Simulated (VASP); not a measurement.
A run of VASP 6.6.1 is set up as follows.

INCAR

```
SYSTEM = Zr
PREC = Accurate
ENCUT = 400
EDIFF = 1E-6
ISMEAR = -1
SIGMA = 0.1
LREAL = .FALSE.
LASPH = .TRUE.
NELM = 200
ALGO = Normal
ISIF = 2
LWAVE = .FALSE.
LCHARG = .TRUE.
ISPIN = 2
MAGMOM = 2.5
LORBIT = 11
LMAXMIX = 4
GGA = PE
LELF = .TRUE.
LVHAR = .TRUE.
NBANDS = 16
GGA_COMPAT = .FALSE.
```

KPOINTS

```
regular mesh
0
G
  1 1 1
  0 0 0
```

File POSCAR:

```
Zr
1.0
    9.0180000000      0.0000000000      0.0000000000
    0.0000000000      9.1182000000      0.0000000000
    0.0000000000      0.0000000000      9.2184000000
Zr
1
Direct
    0.5000000000      0.5000000000      0.5000000000
```

Potentials or basis: VASP PAW PBE potentials, release 64 (Zr_sv).

Command:

```console
$ cat potpaw_PBE.64/Zr_sv/POTCAR > POTCAR
$ mpirun -np 1 vasp_gam > vasp.out
```

What does it give for the gap between the frontier levels?

0.09 eV.

Predict the net moment.

3.17 μB per cell.

The PBE single point behind this took 3 min on one MPI rank of Intel Xeon Platinum 8488C (Sapphire Rapids). The host was shared, so the time is rough.
